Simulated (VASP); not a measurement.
# Al (Pmma) in VASP: single point with PBEsol

Aim: the single point of Al with PBEsol.

Program: VASP 6.6.1. These are calculated values, not measurements. Logs are shortened: lines on timing, memory, paths and dates and some standing lists are left out, and cuts for length are marked.

## 1. The cell of the first run

It takes space group Pmma (No. 51, orthorhombic). The conventional cell has a = 4.875 Å, b = 2.961 Å, c = 5.201 Å, α = 90.00°, β = 90.00°, γ = 90.00°. Al (site symmetry mm2) has 4 Al at 2.94 to 2.96 Å within 3.9 Å.

## 2. Single point, PBEsol

File INCAR:

```
SYSTEM = Al
PREC = Accurate ; ENCUT = 500
EDIFF = 1E-6 ; ISMEAR = -1
SIGMA = 0.15 ; LREAL = .FALSE.
LASPH = .TRUE. ; NELM = 120
ALGO = Normal ; ISIF = 2
LWAVE = .FALSE. ; LCHARG = .FALSE.
GGA = PS ; NBANDS = 10
GGA_COMPAT = .FALSE.
```

File KPOINTS:

```
Automatic mesh
0
G
  5 8 5
  0 0 0
```

File POSCAR:

```
Al
1.0
    4.8754870000      0.0000000000      0.0000000000
    0.0000000000      2.9605290000      0.0000000000
    0.0000000000      0.0000000000      5.2014790000
Al
2
Direct
    0.7500000000      0.0000000000      0.8424930000
    0.2500000000      0.0000000000      0.1575070000
```

Potentials or basis: VASP PAW PBE potentials, release 64 (Al).

On the command line:

```
> cat potpaw_PBE.64/Al/POTCAR > POTCAR
> mpirun -np 1 vasp_std > vasp.out
```

OUTCAR:

```text
SYSTEM = Al
   PREC = Accurate
   ENCUT = 500
   EDIFF = 1E-6
   ISMEAR = -1
   LREAL = .FALSE.
   LASPH = .TRUE.
   NELM = 120
   ISIF = 2
   GGA = PS

 ion  position               nearest neighbor table
   1  0.750  0.000  0.842-   2 2.94   2 2.94
   2  0.250  0.000  0.158-   1 2.94   1 2.94

  LATTYP: Found a simple orthorhombic cell.
 ALAT       =     2.9605290000
 B/A-ratio  =     1.6468296713
 C/A-ratio  =     1.7569424248

  Lattice vectors:

 A1 = (   0.0000000000,  -2.9605290000,   0.0000000000)
 A2 = (   4.8754870000,   0.0000000000,   0.0000000000)
 A3 = (   0.0000000000,   0.0000000000,   5.2014790000)

Analysis of symmetry for initial positions (statically):
=====================================================================
 Subroutine PRICEL returns:
 Original cell was already a primitive cell.

 Routine SETGRP: Setting up the symmetry group for a
 simple orthorhombic supercell.

 Subroutine GETGRP returns: Found  8 space group operations
 (whereof  4 operations were pure point group operations)
 out of a pool of  8 trial point group operations.

The static configuration has the point symmetry C_2h.
 The point group associated with its full space group is D_2h.

Analysis of symmetry for dynamics (positions and initial velocities):
=====================================================================
 Subroutine PRICEL returns:
 Original cell was already a primitive cell.

 Routine SETGRP: Setting up the symmetry group for a
 simple orthorhombic supercell.

 Subroutine GETGRP returns: Found  8 space group operations
 (whereof  4 operations were pure point group operations)
 out of a pool of  8 trial point group operations.

The dynamic configuration has the point symmetry C_2h.
 The point group associated with its full space group is D_2h.

 Subroutine INISYM returns: Found  8 space group operations
 (whereof  4 operations are pure point group operations),
 and found     1 'primitive' translations

----------------------------------------------------------------------------------------

                                     Primitive cell

  volume of cell :      75.0783

  direct lattice vectors                    reciprocal lattice vectors
     4.875487000  0.000000000  0.000000000     0.205107715  0.000000000  0.000000000
     0.000000000  2.960529000  0.000000000     0.000000000  0.337777472  0.000000000
     0.000000000  0.000000000  5.201479000     0.000000000  0.000000000  0.192253011

[... 83 lines left out ...]
   EDIFF  = 0.1E-05   stopping-criterion for ELM
   LREAL  =      F    real-space projection
   EDIFFG = 0.1E-04   stopping-criterion for IOM
   NSW    =      0    number of steps for IOM
   IBRION =     -1    ionic relax: 0-MD 1-quasi-New 2-CG
   NFREE  =      0    steps in history (QN), initial steepest desc. (CG)
   ISIF   =      2    stress and relaxation
   ISYM   =      2    0-nonsym 1-usesym 2-fastsym
   POTIM  = 0.5000    time-step for ionic-motion
   TEBEG  =    0.0;   TEEND  =   0.0 temperature during run
   PSTRESS=    0.0 pullay stress
   NELECT =       6.0000    total number of electrons
   NUPDOWN=      -1.0000    fix difference up-down
   EMIN   =  10.00;   EMAX   =-10.00  energy-range for DOS
   EFERMI =   0.00;   METHOD = LEGACY
   ISMEAR =    -1;   SIGMA  =   0.15  broadening in eV -4-tet -1-fermi 0-gaus
   EFERMI_NEDOS =   21; number of points for ismear=-14 and -15
   IALGO  =     38    algorithm
   IMIX   =      4    mixing-type and parameters
     AMIX     =   0.40;   BMIX     =  1.00
     AMIX_MAG =   1.60;   BMIX_MAG =  1.00
  volume/ion in A,a.u.               =      37.54       253.33
  Fermi-wavevector in a.u.,A,eV,Ry     =   0.705159  1.332558  6.765491  0.497250
  Thomas-Fermi vector in A             =   1.790596
   LORBIT       =      0    0 simple, 1 ext, 2 COOP (PROOUT), +10 PAW based schemes
   GGA     = PS    functional components
   LHFCALC =     F    Hartree Fock is set to
   AEXX    =    0.0000 exact exchange contribution
   IVDW    =     0    specifies the selected vdW correction
   LEPSILON=     F    determine dielectric tensor
   LRPA    =     F    only Hartree local field effects (RPA)
 non-spin polarized calculation
  energy-cutoff  :      500.00
  volume of cell :       75.08
 maximum number of plane-waves:      1925
 NGX is ok and might be reduce to    36
   NGX = 17   NGY = 11   NGZ = 19

 number of electron       6.0000000 magnetization

 Free energy of the ion-electron system (eV)
  ---------------------------------------------------
  ext. energy  EPLUGINS =         0.00000000
  ---------------------------------------------------
  free energy    TOTEN  =        -5.85333485 eV

  energy without entropy =       -5.72244578  energy(sigma->0) =       -5.78789032

 E-fermi :   1.3646     XC(G=0):  -7.3014

 val. band max:        1.3621372950   @ k =   0.2000   0.0000   0.0000
 cond. band min:       1.3761042366   @ k =   0.0000   0.0000   0.2000
 fundamental gap:      0.0139669416
 Fermi energy:         1.3645581082

 k-point     1 :       0.0000    0.0000    0.0000
  band No.  band energies     occupation
      1      -5.7231      2.00000
      2      -1.6165      2.00000
      3       0.4139      1.99647
      4       1.2063      1.48361
      5       2.8332      0.00011
      6       5.8546      0.00000
      7       7.2330      0.00000
      8       7.2924      0.00000
      9       7.9823      0.00000
     10       9.6810      0.00000
[... 287 lines left out ...]
 k-point    24 :       0.4000    0.2500    0.2000
  band No.  band energies     occupation
      1      -3.6912      2.00000
      2      -2.6488      2.00000
      3       1.1404      1.63338
      4       2.0419      0.02164
      5       4.3890      0.00000
      6       4.8452      0.00000
      7       5.8090      0.00000
      8       6.5237      0.00000
      9       8.1685      0.00000
     10       9.6592      0.00000

 [... further k-points ...]
[... 5 lines left out ...]
  --------------------------------------------------------------------------------------
  -------------------------------------------------------------------------------------
  Total       -2.9374116     -3.4968578     -2.3912406      0.0000000      0.0000000      0.0000000
  in kB      -62.6846519    -74.6232892    -51.0293093      0.0000000      0.0000000      0.0000000
  external PRESSURE =     -62.7790835 kB  Pullay stress =       0.0000000 kB

 VOLUME and BASIS-vectors are now :
 -----------------------------------------------------------------------------
  energy-cutoff  :      500.00
  volume of cell :       75.08
      direct lattice vectors                 reciprocal lattice vectors
     4.875487000  0.000000000  0.000000000     0.205107715  0.000000000  0.000000000
     0.000000000  2.960529000  0.000000000     0.000000000  0.337777472  0.000000000
     0.000000000  0.000000000  5.201479000     0.000000000  0.000000000  0.192253011

 POSITION                                       TOTAL-FORCE (eV/Angst)
 -----------------------------------------------------------------------------------
      3.65662      0.00000      4.38221         0.000000      0.000000      0.379185
      1.21887      0.00000      0.81927        -0.000000      0.000000     -0.379185
 -----------------------------------------------------------------------------------
    total drift:                               -0.000000      0.000000      0.000000

  FREE ENERGIE OF THE ION-ELECTRON SYSTEM (eV)
  ---------------------------------------------------
  free  energy   TOTEN  =        -5.8533348540 eV

  energy  without entropy=       -5.7224457838  energy(sigma->0) =       -5.78789032
```

OSZICAR:

```text
N       E                     dE             d eps       ncg     rms          rms(c)
DAV:   1     0.782633697061E+00    0.78263E+00   -0.18453E+03   900   0.415E+02
DAV:   2    -0.571250163690E+01   -0.64951E+01   -0.62465E+01  1122   0.411E+01
DAV:   3    -0.594811150153E+01   -0.23561E+00   -0.23272E+00  1148   0.723E+00
DAV:   4    -0.595114127804E+01   -0.30298E-02   -0.30290E-02  1174   0.925E-01
DAV:   5    -0.595121367397E+01   -0.72396E-04   -0.72395E-04  1174   0.137E-01    0.143E+00
DAV:   6    -0.587355603429E+01    0.77658E-01   -0.11556E-01  1002   0.888E-01    0.773E-01
DAV:   7    -0.585382860146E+01    0.19727E-01   -0.71009E-02  1042   0.808E-01    0.189E-01
DAV:   8    -0.585333605687E+01    0.49254E-03   -0.68525E-03   990   0.370E-01    0.600E-02
DAV:   9    -0.585333456776E+01    0.14891E-05   -0.20811E-04  1050   0.733E-02    0.278E-02
DAV:  10    -0.585333453452E+01    0.33249E-07   -0.16238E-05  1074   0.192E-02    0.461E-03
DAV:  11    -0.585333485395E+01   -0.31944E-06   -0.11167E-06   604   0.471E-03
   1 F= -.58533349E+01 E0= -.57878903E+01  d E =-.130889E+00
```

Wall time 17 s (1 thread of Intel Xeon Platinum 8488C (Sapphire Rapids), shared host); peak memory 0.17 GiB.

What came out:

```
Free energy            : -5.8533 eV
Pressure               : -6.3 GPa
Largest force          : 0.379 eV/Å
Band gap on the k mesh : zero (bands 3 and 4 overlap by 1.95 eV)
```

Forces on the atoms (eV/Å):
```
Al   0.000  0.000  0.379
Al   0.000  0.000 -0.379
```

Stress tensor (GPa, compression positive):
```
-6.27  0.00  0.00
 0.00 -7.46  0.00
 0.00  0.00 -5.10
```

Caveat: the cell stands under tension; the PAW data sets were made with another functional, which shifts forces and pressure a little.
